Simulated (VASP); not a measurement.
## B3As4: single point with PBE

B3As4:

```
CELL_PARAMETERS angstrom
4.53810 0.00000 0.00000
-2.26905 3.93011 0.00000
0.00000 0.00000 7.05117
ATOMIC_POSITIONS crystal
B 0.33333 0.66667 0.00000
B 0.66667 0.33333 0.00000
B 0.00000 0.00000 0.50000
As 0.33333 0.66667 0.28337
As 0.33333 0.66667 0.71663
As 0.66667 0.33333 0.71663
As 0.66667 0.33333 0.28337
```

The cell was generated, and may not be a known phase.

```
Program                : VASP 6.6.1
Task                   : single point
Functional             : PBE
Potentials or basis    : VASP PAW PBE potentials, release 64 (B, As)
Cutoff                 : 500 eV
k mesh                 : 4 × 4 × 3
Occupations            : gaussian, width 0.2 eV
Spin                   : no spin polarisation
Dipole correction      : no
Further INCAR settings : ALGO = Normal; EDIFF = 1e-06; NBANDS = 24
```

The pressure is 0.7 GPa. The largest force is 0.126 eV/Å. The band gap on the k mesh is zero (an odd number of electrons rules out a gap without spin polarisation).

Forces on the atoms (eV/Å):
```
B    0.000  0.000  0.000
B    0.000  0.000  0.000
B    0.000  0.000  0.000
As   0.000  0.000  0.126
As   0.000  0.000 -0.126
As   0.000  0.000 -0.126
As   0.000  0.000  0.126
```

Stress tensor (GPa, compression positive):
```
0.46 0.00 0.00
0.00 0.46 0.00
0.00 0.00 1.14
```

Levels at points of the mesh, in eV from the Fermi level:
```tsv
k point	band 11	band 12	band 13	band 14	band 15	band 16	band 17	band 18
(0.00, 0.00, 0.00)	-3.20	-3.20	-1.58	-1.58	0.16	0.16	0.19	0.73
(0.50, 0.00, 0.00)	-2.72	-1.94	-1.23	-0.93	0.41	1.45	1.56	2.60
```

Run time: 57 s on 1 thread of Intel Xeon 8481C, with other jobs on the host, peak memory 0.24 GiB.

Caveat: the k points lie up to 0.40 Å⁻¹ apart, too coarse for converged energies and pressures of a metal; an odd number of electrons without spin polarisation forces a metal; a magnetic or distorted state may lie lower.
